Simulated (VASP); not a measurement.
# Fe in VASP: further runs, part 2 of 2

VASP 6.6.1.

### 4 Electric field gradients, PBE, collinear spin, ferromagnetic start (z stretched by -1.5 % at fixed volume)

Input file INCAR:

```
SYSTEM = Fe
ALGO = Normal
EDIFF = 1E-8
ENCUT = 520
GGA = PE
ISIF = 2
ISMEAR = -1
ISPIN = 2
LASPH = .True.
LCHARG = .False.
LEFG = .True.
LMAXMIX = 4
LORBIT = 11
LREAL = .False.
LWAVE = .False.
MAGMOM = 3
NBANDS = 14
NELM = 150
PREC = Accurate
SIGMA = 0.03
```

Input file KPOINTS:

```
k-points
0
Gamma
  18 18 18
  0 0 0
```

Input file POSCAR:

```
Fe
1.0
    2.3858026636      0.0000000000      0.0000000000
    0.0000000000      2.3858026636      0.0000000000
    0.0000000000      0.0000000000      2.3323239119
Fe
1
Direct
    0.0000000000      0.0000000000      0.0000000000
```

Potentials or basis: VASP PAW PBE potentials, release 64 (Fe).

Command:

```sh
$ cat potpaw_PBE.64/Fe/POTCAR > POTCAR
$ mpirun -np 1 vasp_std > vasp.out
```

OUTCAR:

```text
SYSTEM = Fe
   EDIFF = 1E-8
   ENCUT = 520
   GGA = PE
   ISIF = 2
   ISMEAR = -1
   ISPIN = 2
   LASPH = .True.
   LORBIT = 11
   LREAL = .False.
   NELM = 150
   PREC = Accurate

 ion  position               nearest neighbor table
   1  0.000  0.000  0.000-

  LATTYP: Found a simple tetragonal cell.
 ALAT       =     2.3858026636
 C/A-ratio  =     0.9775845871

  Lattice vectors:

 A1 = (   2.3858026636,   0.0000000000,   0.0000000000)
 A2 = (   0.0000000000,   2.3858026636,   0.0000000000)
 A3 = (   0.0000000000,   0.0000000000,   2.3323239119)

Analysis of symmetry for initial positions (statically):
=====================================================================
 Subroutine PRICEL returns:
 Original cell was already a primitive cell.

 Routine SETGRP: Setting up the symmetry group for a
 simple tetragonal supercell.

[... 1024 lines left out ...]
     2.385802664  0.000000000  0.000000000     0.419146150  0.000000000  0.000000000
     0.000000000  2.385802664  0.000000000     0.000000000  0.419146150  0.000000000
     0.000000000  0.000000000  2.332323912     0.000000000  0.000000000  0.428756913

 POSITION                                       TOTAL-FORCE (eV/Angst)
 -----------------------------------------------------------------------------------
      0.00000      0.00000      0.00000         0.000000      0.000000      0.000000
 -----------------------------------------------------------------------------------
    total drift:                                0.000000      0.000000     -0.000000

  FREE ENERGIE OF THE ION-ELECTRON SYSTEM (eV)
  ---------------------------------------------------
  free  energy   TOTEN  =        -7.4824901431 eV

  energy  without entropy=       -7.4799607378  energy(sigma->0) =       -7.48122544

 Electric field gradients (V/A^2)
---------------------------------------------------------------------
 ion       V_xx      V_yy      V_zz      V_xy      V_xz      V_yz
---------------------------------------------------------------------
   1       2.927     2.927    -5.854     0.000    -0.000     0.000
---------------------------------------------------------------------

 Electric field gradients after diagonalization (V/A^2)
 (convention: |V_zz| > |V_xx| > |V_yy|)
----------------------------------------------------------------------
 ion       V_xx      V_yy      V_zz     asymmetry (V_yy - V_xx)/ V_zz
----------------------------------------------------------------------
   1       2.927     2.927    -5.854       0.000
----------------------------------------------------------------------

           NMR quadrupolar parameters

 Cq : quadrupolar parameter    Cq=e*Q*V_zz/h
 eta: asymmetry parameters     (V_yy - V_xx)/ V_zz
 Q  : nuclear electric quadrupole moment in mb (millibarn)
----------------------------------------------------------------------
 ion       Cq(MHz)       eta       Q (mb)
----------------------------------------------------------------------
   1      -0.014       0.000       1.000
----------------------------------------------------------------------

 total charge

# of ion       s       p       d       tot
------------------------------------------
    1        0.496   0.411   6.272   7.179

 magnetization (x)

# of ion       s       p       d       tot
------------------------------------------
    1        0.001  -0.011   2.370   2.360
```

OSZICAR:

```text
N       E                     dE             d eps       ncg     rms          rms(c)
DAV:   1     0.235404073865E+02    0.23540E+02   -0.37892E+03 33194   0.669E+02
DAV:   2    -0.699386971780E+01   -0.30534E+02   -0.27938E+02 33392   0.125E+02
DAV:   3    -0.801564003506E+01   -0.10218E+01   -0.10106E+01 37094   0.241E+01
DAV:   4    -0.801966730586E+01   -0.40273E-02   -0.40269E-02 36332   0.137E+00
DAV:   5    -0.801969121268E+01   -0.23907E-04   -0.23907E-04 37634   0.110E-01    0.921E+00
DAV:   6    -0.759559275225E+01    0.42410E+00   -0.84673E+00 37688   0.327E+01    0.561E+00
DAV:   7    -0.748983701161E+01    0.10576E+00   -0.73803E-01 37500   0.928E+00    0.315E+00
DAV:   8    -0.748735100102E+01    0.24860E-02   -0.61496E-03 35136   0.521E-01    0.139E+00
DAV:   9    -0.748233985444E+01    0.50111E-02   -0.53645E-03 38958   0.388E-01    0.235E-01
DAV:  10    -0.748245034270E+01   -0.11049E-03   -0.53764E-04 35936   0.133E-01    0.542E-02
DAV:  11    -0.748248739611E+01   -0.37053E-04   -0.91465E-05 37046   0.750E-02    0.329E-02
DAV:  12    -0.748248893479E+01   -0.15387E-05   -0.44452E-06 35276   0.198E-02    0.147E-02
DAV:  13    -0.748249021666E+01   -0.12819E-05   -0.15405E-06 35972   0.100E-02    0.379E-03
DAV:  14    -0.748249018787E+01    0.28792E-07   -0.20915E-07 36686   0.478E-03    0.100E-03
DAV:  15    -0.748249012860E+01    0.59270E-07   -0.16610E-08 28860   0.114E-03    0.752E-04
DAV:  16    -0.748249014646E+01   -0.17865E-07   -0.39990E-09 19132   0.559E-04    0.131E-04
DAV:  17    -0.748249014309E+01    0.33708E-08   -0.28925E-10 17944   0.153E-04
   1 F= -.74824901E+01 E0= -.74812254E+01  d E =-.252941E-02  mag=     2.3706
```

stdout:

```text
POSCAR found type information on POSCAR Fe
 POSCAR found :  1 types and       1 ions
 scaLAPACK will be used
 LDA part: xc-table for (Slater+PW92), standard interpolation
 POSCAR, INCAR and KPOINTS ok, starting setup
 FFT: planning ... GRIDC
 FFT: planning ... GRID_SOFT
 FFT: planning ... GRID
 WAVECAR not read
 entering main loop
ion   1
```

It took 2.4 min on 1 thread of AMD EPYC 7R13 (Zen 3), shared host; peak memory 0.22 GiB.

What came out:

```yaml
Free_energy: -7.4825 eV
Pressure: -0.2 GPa
Net_moment: 2.37 μB per cell
Site_moments: Fe +2.36 μB
Largest_electric_field_gradient_by_atom: Fe -5.9 V/Å²
Valence_electrons_inside_the_program's_atomic_spheres: Fe 7.18
```

Levels at points of the mesh, in eV from the Fermi level:
Spin up:
```
           k point  band 3  band 4  band 5  band 6  band 7  band 8
(0.00, 0.00, 0.00)   -3.87   -0.64   -0.55   -0.55   18.28   18.28
(0.50, 0.00, 0.00)   -1.82   -1.66   -1.21   -0.45    4.03   22.80
(0.50, 0.50, 0.00)   -1.44   -1.44    0.71    4.83    4.83   10.81
(0.00, 0.00, 0.50)   -1.90   -1.90   -0.96   -0.52    4.49   22.52
(0.50, 0.00, 0.50)   -1.66   -1.55    0.84    5.10    5.20   11.07
(0.50, 0.50, 0.50)   -3.81    0.79    0.95   11.71   11.75   11.75
```
Spin down:
| k point | band 1 | band 2 | band 3 | band 4 | band 5 | band 6 | band 7 |
| --- | --- | --- | --- | --- | --- | --- | --- |
| (0.00, 0.00, 0.00) | -7.53 | -2.47 | -2.39 | 2.39 | 2.47 | 2.47 | 18.90 |
| (0.50, 0.00, 0.00) | -3.11 | -1.90 | -1.08 | 0.98 | 1.15 | 2.59 | 5.48 |
| (0.50, 0.50, 0.00) | -3.04 | -1.62 | 1.42 | 1.42 | 2.67 | 5.18 | 5.18 |
| (0.00, 0.00, 0.50) | -2.87 | -1.74 | -0.84 | 0.87 | 0.87 | 2.53 | 5.90 |
| (0.50, 0.00, 0.50) | -3.12 | -1.36 | 1.18 | 1.33 | 2.78 | 5.46 | 5.57 |
| (0.50, 0.50, 0.50) | -1.78 | -1.78 | -1.55 | 2.76 | 2.88 | 12.30 | 12.34 |

Electric field gradients, principal values (V/Å²):
```csv
atom,least,middle,greatest (by size)
1 Fe,2.927,2.927,-5.854
```

Caveat: the stress differs along the axes, from -3 to 6 GPa; without QUAD_EFG the Cq values of the log hold for a quadrupole moment of 1 mb, not for the nuclei.

### 5 Overview

| cell | k mesh | gap on the mesh (eV) | pressure (GPa) | moment (μB) |
| --- | --- | --- | --- | --- |
| a = 2.368 Å, 1 atom | 14 × 14 × 14 | none | 0.5 | 2.45 |
| a = 2.368 Å, 1 atom | 25 × 25 × 25 | none | 0.0 | 2.40 |
| a = 2.386, b = 2.386, c = 2.332 Å, 1 atom | 18 × 18 × 18 | none | -0.2 | 2.37 |

Alike in all rows: task electric field gradients; level PBE; potentials or basis VASP PAW PBE potentials, release 64 (Fe); spin collinear, ferromagnetic start; cutoff (eV) 520; smearing fermi-dirac 0.03 eV.

Caveats: the stress differs along the axes, from -3 to 6 GPa (at least some runs).

Absolute energies hang on the potentials; compare differences alone.
